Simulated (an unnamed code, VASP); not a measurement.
One calculation of CoO, two programs

The input INCAR:

```
AGGAC = 1.0 ; AGGAX = 1.0
ALDAC = 0.0 ; ALDAX = 1.0
ALGO = Normal ; EDIFF = 1E-6
ENCUT = 700 ; GGA = B5
GGA_COMPAT = False ; ISIF = 2
ISMEAR = 0 ; ISPIN = 2
IVDW = 13 ; LASPH = True
LCHARG = False ; LMAXMIX = 4
LORBIT = 11 ; LREAL = False
LWAVE = False ; MAGMOM = 2 0
NBANDS = 22 ; NELM = 200
PREC = Accurate ; SIGMA = 0.01
VDW_A1 = 0.44488865 ; VDW_A2 = 4.0933009
VDW_S6 = 1.0 ; VDW_S8 = 2.34076671
```

KPOINTS

```
k-points
0
Gamma
  12 12 12
```

The input POSCAR:

```
CoO
1.0
   -1.5080000000      1.5080000000      2.1072475377
    1.5080000000     -1.5080000000      2.1072475377
    1.5080000000      1.5080000000     -2.1072475377
Co O
1 1
Direct
    0.0000000000      0.0000000000      0.0000000000
    0.5000000000      0.5000000000      0.0000000000
```

The input input.yaml:

```yaml
crystal:
  lattice:
    - [-1.508, 1.508, 2.1072475377]
    - [1.508, -1.508, 2.1072475377]
    - [1.508, 1.508, -2.1072475377]
  atoms:
    - { symbol: Co, position: [0.0, 0.0, 0.0], spin: 2.0 }
    - { symbol: O, position: [0.5, 0.5, 0.0] }
hamiltonian:
  xc: blyp
  pseudopotentials: { kind: paw }
  dispersion: d4
magnetization:
  spin_polarized: true
kpoints:
  mp_grid: { grid: [12, 12, 12] }
scf:
  occupations: { method: gaussian, width: 0.01 }
output:
  forces: true
  stress: true
  eigenvalues: true
  write_density: true
  write_potential: true
  elf: true
  volumetric_format: npy
```

Alike in both runs: functional BLYP; dispersion D4; k mesh 12 × 12 × 12; occupations gaussian, width 0.01 eV; collinear spin.

|  | VASP | unnamed code |
| --- | --- | --- |
| version | VASP 6.6.1 | unnamed code |
| potentials or method | VASP PAW PBE potentials, release 64 (Co_sv, O) | unnamed-code PAW |
| plane-wave cutoff (eV) | 700 | 420 |
| valence electrons in the cell | 23 | 23 |
| task | single point | electron localisation function |

```csv
,VASP,unnamed code,unnamed code less VASP
gap on the k mesh at the Fermi level (eV),none,none,-
pressure (GPa),-0.8,0.9,+1.70
"traceless stress, the component that is largest in VASP (GPa)",0.07,0.06,-0.008
net moment per atom (μB),1.41,1.35,-0.053
size of the moment on the site where the two differ most (μB),2.43,2.32,-0.111
```

VASP's potentials were made for PBE, not for BLYP. Site moments also hang on the region over which each program counts them. A gap of «none» marks a metal or a gap that the smearing closes.

How long it took:

- unnamed code: 97 s of wall time on 1 thread of an Intel Xeon at 2.3 GHz, started by `dft run input.yaml --threads 1 --pin off --max-ram 3584MiB --backend cpu --events-out ev --progress --plain --runs-dir out`.

Each time is that of a single run on a host shared with other jobs, which can slow it. A run may also have computed things that aren't shown. The unnamed code was a development build. These times show the scale of the cost.
